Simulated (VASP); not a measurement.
NbTe: single point with PBEsol

The system is NbTe.

```
Nb Te
1.0
     0.00000    3.13428    3.13428
     3.13428    0.00000    3.13428
     3.13428    3.13428    0.00000
Nb Te
1 1
Direct
  0.01276 0.01276 0.98724
  0.25000 0.25000 0.25000
```

This cell differs from its parent crystal: atom 1 (Nb) moved 0.08 Å along z.

```yaml
Program: VASP 6.6.1
Task: single point
Functional: PBEsol
Potentials_or_basis: VASP PAW PBE potentials, release 64 (Nb_sv, Te)
Cutoff: 500 eV
k_mesh: 8 × 8 × 8
Occupations: gaussian, width 0.05 eV
Spin: collinear spin
Starting_moments: "[1.49, 0.0] μB"
Dipole_correction: no
Further_INCAR_settings: ALGO = Normal; EDIFF = 1e-06; NBANDS = 20
```

| Item | Value |
| --- | --- |
| Pressure | 0.2 GPa |
| Largest force | 0.719 eV/Å |
| Net moment | 2.04 μB per cell |
| Site moments | Nb +1.47; Te -0.04 μB |
| Valence electrons inside the program's atomic spheres | Nb 10.70; Te 3.53 |

Forces on the atoms (eV/Å):
```
Nb   0.000  0.000 -0.719
Te   0.000  0.000  0.719
```

Stress tensor (GPa, compression positive):
```
0.25 2.85 0.00
2.85 0.25 0.00
0.00 0.00 0.04
```

Levels at points of the mesh, in eV from the Fermi level:
Spin up:
```
           k point  band 9  band 10  band 11  band 12  band 13  band 14
(0.00, 0.00, 0.00)   -0.67    -0.66     1.23     3.61     3.91     4.11
(0.50, 0.00, 0.00)   -0.47    -0.34    -0.06     1.96     2.09     3.02
(0.00, 0.00, 0.50)   -0.50    -0.36    -0.25     1.69     1.85     3.10
(0.50, 0.50, 0.00)   -1.27    -0.35    -0.18     0.42     0.59     4.91
(0.00, 0.50, 0.50)   -1.26    -0.35    -0.18     0.50     0.51     4.90
```
Spin down:
| k point | band 5 | band 6 | band 7 | band 8 | band 9 | band 10 | band 11 | band 12 |
| --- | --- | --- | --- | --- | --- | --- | --- | --- |
| (0.00, 0.00, 0.00) | -12.34 | -3.59 | -3.52 | -3.42 | 0.80 | 0.82 | 1.66 | 4.17 |
| (0.50, 0.00, 0.00) | -11.76 | -4.60 | -3.31 | -3.29 | 0.83 | 0.94 | 1.09 | 2.63 |
| (0.00, 0.00, 0.50) | -11.72 | -4.62 | -3.17 | -3.13 | 0.58 | 0.92 | 1.02 | 2.37 |
| (0.50, 0.50, 0.00) | -11.54 | -4.81 | -2.97 | -2.80 | -0.59 | 0.90 | 1.33 | 1.43 |
| (0.00, 0.50, 0.50) | -11.53 | -4.81 | -2.90 | -2.88 | -0.59 | 0.88 | 1.33 | 1.38 |

Wall time 59 s on 1 thread of Intel(R) Xeon(R) 6975P-C (Granite Rapids), on a shared host, peak memory 0.32 GiB.

Caveat: the cell differs from its parent crystal (atom 1 (Nb) moved 0.08 Å along z); the PAW data sets were made with another functional, which shifts forces and pressure a little; spin-orbit coupling is left out, which moves the levels of the heavy elements.
